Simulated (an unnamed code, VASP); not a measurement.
## Two plane-wave programs on SiC16

The input INCAR:

```
SYSTEM = SiC16
PREC = Accurate
ENCUT = 640
EDIFF = 1E-6
ISMEAR = 0
SIGMA = 0.05
LREAL = .FALSE.
LASPH = .TRUE.
NELM = 200
ALGO = Normal
ISIF = 2
LWAVE = .FALSE.
LCHARG = .FALSE.
ISPIN = 2
MAGMOM = 0 0 0 0 0 0 0 0 0 0 0 0 0 0 0 0 2
LORBIT = 11
LDIPOL = .TRUE.
IDIPOL = 3
DIPOL = 0.5 0.5 0.310
GGA = PE
IVDW = 12
NBANDS = 52
GGA_COMPAT = .FALSE.
NELMDL = -8
KPAR = 8
```

File KPOINTS:

```
regular mesh
0
G
  6 6 1
  0 0 0
```

POSCAR

```
SiC16
1.0
    4.9298676348      0.0000000000      0.0000000000
    0.0000000000      4.4224271207      0.0000000000
    0.0000000000      0.0000000000     22.6937313581
C Si
16 1
Direct
    0.2500000000      0.4155274479      0.1762601283
    0.7500000000      0.4155274479      0.1762601283
    0.0000000000      0.5195584896      0.2001805573
    0.5000000000      0.5195584896      0.2001805573
    0.0000000000      0.7272227604      0.2480854171
    0.5000000000      0.7272227604      0.2480854171
    0.2500000000      0.8312538021      0.2720058461
    0.7500000000      0.8312538021      0.2720058461
    0.2500000000      0.0442062586      0.3198735144
    0.7500000000      0.0442062586      0.3198735144
    0.0000000000      0.1500827603      0.3425973154
    0.5000000000      0.1500827603      0.3425973154
    0.0000000000      0.3779814405      0.3900562972
    0.5000000000      0.3779814405      0.3900562972
    0.2500000000      0.4764233498      0.4095285703
    0.7500000000      0.4764233498      0.4095285703
    0.2500000000      0.4764233498      0.5461301697
```

Input for the unnamed code:

```yaml
crystal:
  lattice:
    - [4.9298676323, 0.0, 0.0]
    - [0.0, 4.4224271195, 0.0]
    - [0.0, 0.0, 22.693749791]
  atoms:
    - { symbol: C, position: [0.25, 0.4155274488, 0.1762599851] }
    - { symbol: C, position: [0.75, 0.4155274488, 0.1762599851] }
    - { symbol: C, position: [0.0, 0.519558491, 0.2001803947] }
    - { symbol: C, position: [0.5, 0.519558491, 0.2001803947] }
    - { symbol: C, position: [0.0, 0.7272227621, 0.2480852155] }
    - { symbol: C, position: [0.5, 0.7272227621, 0.2480852155] }
    - { symbol: C, position: [0.25, 0.8312538043, 0.2720056251] }
    - { symbol: C, position: [0.75, 0.8312538043, 0.2720056251] }
    - { symbol: C, position: [0.25, 0.0442051686, 0.3198734326] }
    - { symbol: C, position: [0.75, 0.0442051686, 0.3198734326] }
    - { symbol: C, position: [0.0, 0.1500808487, 0.3425973485] }
    - { symbol: C, position: [0.5, 0.1500808487, 0.3425973485] }
    - { symbol: C, position: [0.0, 0.3779776253, 0.3900566375] }
    - { symbol: C, position: [0.5, 0.3779776253, 0.3900566375] }
    - { symbol: C, position: [0.25, 0.4764186278, 0.4095290499] }
    - { symbol: C, position: [0.75, 0.4764186278, 0.4095290499] }
    - { symbol: Si, position: [0.25, 0.4764186278, 0.5461305384], spin: 2.0 }
basis:
  ecutwfc: 420
kpoints:
  mp_grid: { grid: [6, 6, 1] }
hamiltonian:
  xc: pbe
  pseudopotentials: { kind: paw, paw: { folder: soft_1 } }
  dispersion: d3bj
scf:
  occupations: { method: gaussian, width: 0.05 }
output:
  forces: true
  eigenvalues: true
  populations: true
magnetization:
  spin_polarized: true
efield:
  axis: 3
  dipole_correction: true
  ramp_width: 0.04
```

Alike in both runs: task single point; functional PBE; dispersion D3(BJ); k mesh 6 × 6 × 1; occupations gaussian, width 0.05 eV; collinear spin.

|  | VASP | unnamed code |
| --- | --- | --- |
| version | VASP 6.6.1 | unnamed code |
| potentials or method | VASP PAW PBE potentials, release 64 (C, Si) | scalar-relativistic, plane waves, PAW |
| plane-wave cutoff (eV) | 640 | 420 |
| valence electrons in the cell | 68 | 68 |

|  | VASP | unnamed code | unnamed code less VASP |
| --- | --- | --- | --- |
| gap on the k mesh at the Fermi level (eV) | none | none | - |
| rms of the force components (eV/Å) | 0.894 | 1.016 | +0.1223 |
| net moment per atom (μB) | 0.03 | 0.14 | +0.116 |
| size of the moment on the site where the two differ most (μB) | 0.17 | 0.78 | +0.604 |

The net moments are unlike, so the other rows may belong to different states. Site moments also hang on the region over which each program counts them. Atom by atom the forces differ by 0.403 eV/Å (rms over components). A gap of «none» marks a metal or a gap that the smearing closes.

Cost of the runs:

|  | unnamed code | VASP |
| --- | --- | --- |
| wall time | 121 s | not given |
| run on | 2 threads | 8 cores (one MPI rank each) |
| processor | Arm Neoverse V1 | AMD EPYC 9R45 (Zen 5) |
| launch command | `dft run input.yaml --threads 2 --pin off --max-ram 6144MiB --backend cpu --events-out ev --progress --plain --runs-dir out` | `mpirun -np 8 vasp_std > vasp.out` |

Each run was timed once on a host shared with other jobs, which can slow it. A run may also have computed things that aren't shown. The unnamed code was a development build.
